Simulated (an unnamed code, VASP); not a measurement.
Li3B2H9 in VASP and in the unnamed code

```
Li B H
1.0
     4.27600    0.07766   -0.00507
     2.07282    6.01844    0.46806
     0.05990    3.42725    5.96755
Li B H
3 2 9
Cartesian
  2.2978 2.8652 1.2272
  4.4265 5.7182 3.5767
  6.3295 7.8174 3.4622
  2.2976 5.8588 4.8433
  4.4310 3.9149 2.0045
  3.4320 4.5211 1.6559
  5.4088 4.5954 1.7428
  4.4951 2.8505 1.3927
  3.2929 5.3252 5.3061
  1.3176 5.2315 5.2088
  2.2298 7.0227 5.2459
  4.3934 3.7001 3.2192
  2.3563 5.8376 3.6156
  4.5015 7.5010 2.9759
```

Change from the starting cell: the structure that the rattled cell fell into.

Alike in both runs: functional PBE; k mesh 4 × 4 × 4; occupations gaussian, width 0.1 eV; no spin polarisation.

The unnamed code relaxed the structure, and its values are those at the end. VASP's run is a single point on that final structure, the one shown.

|  | VASP | unnamed code |
| --- | --- | --- |
| version | VASP 6.6.1 | unnamed code |
| potentials or method | VASP PAW PBE potentials, release 64 (Li_sv, B, H) | scalar-relativistic, plane waves, PAW |
| plane-wave cutoff (eV) | 520 | 420 |
| valence electrons in the cell | 24 | 24 |

The unnamed code gave:

| Quantity | Value |
| --- | --- |
| gap on the k mesh at the Fermi level (eV) | 4.74 |
| least direct gap on the mesh (eV) | 4.98 |
| rms of the force components (eV/Å) | 0.003 |

Estimate VASP's values.

gap on the k mesh at the Fermi level (eV): 4.74; least direct gap on the mesh (eV): 4.98; rms of the force components (eV/Å): 0.005.

With one functional, cell and mesh, what is left measures potentials, basis and numerics.

Noted on VASP's run: the cutoff is under 1.25 times that of the potentials, so the pressure is a little rough.

Run times:

|  | VASP | unnamed code |
| --- | --- | --- |
| wall time | not given | 171 s |
| run on | 1 core | 1 thread |
| processor | Intel Xeon 6975P-C (Granite Rapids) | Intel Xeon at 2.7 GHz |
| launch command | `mpirun -np 1 vasp_std > vasp.out` | `dft run input.yaml --threads 1 --pin off --max-ram 2560MiB --backend cpu --events-out ev --progress --plain --runs-dir out` |

Each time is that of a single run on a host shared with other jobs, which can slow it. The unnamed code's time covers its whole relaxation, of 15 steps. The unnamed code was a development build.
